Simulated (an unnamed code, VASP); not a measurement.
Two plane-wave programs on HgTe

```
Hg Te
1.0
     7.78525    0.00000    0.00000
    -3.89262    6.74222    0.00000
     0.00000    0.00000    8.13255
Hg Te
3 3
Direct
  0.16655 0.16655 0.00000
  0.00000 0.83345 0.66667
  0.83345 0.00000 0.33333
  0.66095 0.66095 0.50000
  0.00000 0.33905 0.16667
  0.33905 0.00000 0.83333
```

Alike in both runs: functional PBE; k mesh 1 × 1 × 1; occupations gaussian, width 0.02 eV; no spin polarisation.

The unnamed code relaxed the structure, and its values are those at the end. VASP's run is a single point on that final structure, the one shown.

```csv
,VASP,unnamed code
version,VASP 6.6.1,unnamed code
potentials or method,"VASP PAW PBE potentials, release 64 (Hg, Te), cutoff 520 eV","scalar-relativistic, plane waves, PAW"
valence electrons in the cell,54,108
```

```csv
,VASP,unnamed code,unnamed code less VASP
gap on the k mesh at the Fermi level (eV),2.51,2.52,+0.011
least direct gap on the mesh (eV),2.51,2.52,+0.011
pressure (GPa),0.1,0.0,-0.07
rms of the force components (eV/Å),0.026,0.000,-0.0251
```

VASP's potentials hold 54 valence electrons a cell and the unnamed code's 108, so a difference there can come from the potentials and not from the codes.

The k mesh is coarse, so the values compare programs but aren't converged. Spin-orbit coupling is off throughout.

Run times:

- unnamed code: 84 s of wall time on 1 thread of an AMD EPYC 7R43 (Zen 3), started by `dft run input.yaml --threads 1 --pin off --max-ram 2560MiB --backend cpu --events-out ev --progress --plain --runs-dir out`.

Each time is that of a single run on a host shared with other jobs, which can slow it. The unnamed code's time covers its whole relaxation, of 50 steps. The unnamed code was a development build. These times show the scale of the cost.
